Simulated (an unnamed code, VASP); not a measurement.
## One calculation of Ge, two programs

Contents of INCAR:

```
SYSTEM = Ge
PREC = Accurate
ENCUT = 600
EDIFF = 1E-7
ISMEAR = -1
SIGMA = 0.05
LREAL = .False.
LASPH = .True.
NELM = 100
ALGO = Normal
ISIF = 3
LWAVE = .False.
LCHARG = .False.
GGA = PE
IBRION = 2
NSW = 45
EDIFFG = -0.005
```

File KPOINTS:

```
regular mesh
0
Gamma
  12 12 12
  0 0 0
```

File POSCAR:

```
Ge
1.0
    0.0000000000      2.8807264636      2.8807264636
    2.8807264636      0.0000000000      2.8807264636
    2.8807264636      2.8807264636      0.0000000000
Ge
2
Direct
   -0.1250000000     -0.1250000000     -0.1250000000
    0.1250000000      0.1250000000      0.1250000000
```

Input for the unnamed code:

```yaml
crystal:
  lattice:
    - [0.0, 2.8807264636, 2.8807264636]
    - [2.8807264636, 0.0, 2.8807264636]
    - [2.8807264636, 2.8807264636, 0.0]
  atoms:
    - { symbol: Ge, position: [-0.125, -0.125, -0.125] }
    - { symbol: Ge, position: [0.125, 0.125, 0.125] }
kpoints:
  mp_grid: { grid: [12, 12, 12] }
scf:
  occupations: { method: fermi_dirac, width: 0.05 }
hamiltonian:
  xc: pbe
  pseudopotentials: { kind: all_electron, lapw: { basis_error: 0.0005 } }
output:
  forces: true
  stress: true
  eigenvalues: true
  populations: true
relax:
  f_tol: 0.005
  max_steps: 25
  cell: {}
```

Alike in both runs: task relaxation of cell and atoms; functional PBE; k mesh 12 × 12 × 12; occupations fermi-dirac, width 0.05 eV; no spin polarisation.

```csv
,VASP,unnamed code
version,VASP 6.6.1,unnamed code
potentials or method,"VASP PAW PBE potentials, release 64 (Ge_d), cutoff 600 eV","all-electron LAPW, scalar-relativistic"
```

```csv
,VASP,unnamed code,unnamed code less VASP
relaxed volume (Å³/atom),23.91,23.91,0.000
relaxed length of the cell vector where the two differ most in proportion (Å),4.074,4.074,0.0000
```

The unnamed code ran all-electron here, and VASP with PAW potentials.

Noted on VASP's run: the relaxation stopped at its first step, so nothing moved.

Time and hardware:

- unnamed code: 36 s of wall time on 1 thread of an Arm Neoverse V2, started by `dft run input.yaml --threads 1 --pin off --max-ram 3072MiB --backend cpu --events-out ev --progress --plain --runs-dir out`.

Each time is that of a single run on a host shared with other jobs, which can slow it. The unnamed code's time covers its whole relaxation, of 2 steps. The unnamed code was a development build. These times show the scale of the cost.
